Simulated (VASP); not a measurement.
Set up this calculation in VASP 6.6.1, as the native input.

- Task: single point
- Functional: LDA
- Potentials or basis: VASP PAW LDA potentials, release 64 (Na_pv, Au, F)
- Cutoff: 600 eV
- k mesh: 4 × 4 × 4
- Occupations: fermi-dirac, width 0.05 eV
- Spin: no spin polarisation
- Dipole correction: no
- Further INCAR settings: ALGO = Normal; EDIFF = 1e-06; NBANDS = 28

The structure of NaAuF3 lies in POSCAR:

```
NaAuF3
1.0
    4.2815824609      0.0000000000      0.0000000000
    0.0000000000      4.2815824609      0.0000000000
    0.0000000000      0.0000000000      4.2815824609
Na Au F
1 1 3
Direct
    0.0000000000      0.0000000000      0.0000000000
    0.5000000000      0.5000000000      0.5000000000
    0.5000000000      0.5000000000      0.0000000000
    0.0000000000      0.5000000000      0.5000000000
    0.5000000000      0.0000000000      0.5000000000
```

The input as run:

INCAR

```
SYSTEM = NaAuF3
PREC = Accurate ; ENCUT = 600
EDIFF = 1E-6 ; ISMEAR = -1
SIGMA = 0.05 ; LREAL = .False.
LASPH = .True. ; NELM = 120
ALGO = Normal ; ISIF = 2
LWAVE = .False. ; LCHARG = .False.
NBANDS = 28 ; GGA_COMPAT = .False.
```

KPOINTS

```
Automatic mesh
0
Gamma
  4 4 4
  0 0 0
```

Potentials or basis: VASP PAW LDA potentials, release 64 (Na_pv, Au, F).

Command:

```sh
$ cat potpaw_LDA.64/Na_pv/POTCAR potpaw_LDA.64/Au/POTCAR potpaw_LDA.64/F/POTCAR > POTCAR
$ mpirun -np 1 vasp_std > vasp.out
```

Results of the run:

```json
{
  "Pressure": "1.9 GPa",
  "Band gap on the k mesh": "zero (an odd number of electrons rules out a gap without spin polarisation)"
}
```

Caveat: the k points lie up to 0.37 Å⁻¹ apart, too coarse for converged energies and pressures of a metal; spin-orbit coupling is left out, which moves the levels of the heavy elements; an odd number of electrons without spin polarisation forces a metal; a magnetic or distorted state may lie lower.

Wall time 18 s on 1 thread of Intel Xeon 8481C, with other jobs on the host, peak memory 0.19 GiB.
